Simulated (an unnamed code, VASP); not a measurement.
**One calculation of Ca2Ti2N, two programs**

The input INCAR:

```
  PREC = Accurate
  ENCUT = 600
  EDIFF = 1E-7
  ISMEAR = 0
  SIGMA = 0.1
  LREAL = False
  LASPH = True
  NELM = 60
  ALGO = Normal
  ISIF = 3
  LWAVE = False
  LCHARG = False
  GGA = PE
  IBRION = 2
  NSW = 100
  EDIFFG = -0.01
```

File KPOINTS:

```
Automatic mesh
0
Gamma
  12 12 4
```

File POSCAR:

```
Ca2Ti2N
1.0
    3.2872378883      0.0000000000      0.0000000000
   -1.6436189442      2.8468315196      0.0000000000
    0.0000000000      0.0000000000     11.0867622839
Ca Ti N
2 2 1
Direct
    0.3333333333      0.6666666667      0.8512228435
    0.6666666667      0.3333333333      0.1487771565
    0.3333333333      0.6666666667      0.4108174511
    0.6666666667      0.3333333333      0.5891825489
    0.0000000000      0.0000000000      0.5000000000
```

Input for the unnamed code:

```yaml
crystal:
  lattice:
    - [3.2872378665, 0.0, 0.0]
    - [-1.6436189333, 2.8468315007, 0.0]
    - [0.0, 0.0, 11.0867622551]
  atoms:
    - { symbol: Ca, position: [0.3333333333, 0.6666666667, 0.851222849] }
    - { symbol: Ca, position: [0.6666666667, 0.3333333333, 0.148777151] }
    - { symbol: Ti, position: [0.3333333333, 0.6666666667, 0.4108174476] }
    - { symbol: Ti, position: [0.6666666667, 0.3333333333, 0.5891825524] }
    - { symbol: "N", position: [0.0, 0.0, 0.5] }
basis:
  ecutwfc: 420
kpoints:
  mp_grid: { grid: [12, 12, 4] }
hamiltonian:
  xc: pbe
scf:
  occupations: { method: gaussian, width: 0.1 }
output:
  forces: true
  stress: true
  eigenvalues: true
  write_density: true
  write_potential: true
  elf: true
  volumetric_format: npy
relax:
  adjacent_minimum: "off"
  f_tol: 0.01
  max_steps: 80
  cell: { stress_tol: 0.05 }
```

Change from the starting cell: species swapped into the Gd2CCl2 type (P-3m1, No. 164).

Alike in both runs: task relaxation of cell and atoms; functional PBE; k mesh 12 × 12 × 4; occupations gaussian, width 0.1 eV; no spin polarisation.

```csv
,VASP,unnamed code
version,VASP 6.6.1,unnamed code
potentials or method,"VASP PAW PBE potentials, release 64 (Ca_sv, Ti_sv, N)","scalar-relativistic, plane waves, PAW"
plane-wave cutoff (eV),600,420
valence electrons in the cell,49,49
```

The unnamed code gave:

- gap on the k mesh at the Fermi level, each at its own relaxed structure (eV): none
- relaxed volume (Å³/atom): 20.77
- relaxed length of the cell vector where the two differ most in proportion (Å): 3.289

Task: What did VASP give for the same quantities?

Result: gap on the k mesh at the Fermi level, each at its own relaxed structure (eV): none; relaxed volume (Å³/atom): 20.79; relaxed length of the cell vector where the two differ most in proportion (Å): 3.291.

A gap of «none» marks a metal or a gap that the smearing closes.

Run times:

|  | unnamed code | VASP |
| --- | --- | --- |
| wall time | 53 s | not given |
| run on | 1 thread | 1 core |
| processor | Intel Xeon Platinum 8259CL (Skylake/Cascade Lake) | Intel Xeon 8259CL |
| launch command | `dft run input.yaml --threads 1 --pin off --max-ram 2560MiB --backend cpu --events-out ev --progress --plain --runs-dir out` | `mpirun -np 1 vasp_std > vasp.out` |

Each time is that of a single run on a shared host, so it is rough. The unnamed code's time covers its whole relaxation, of 4 steps. The unnamed code was a development build.
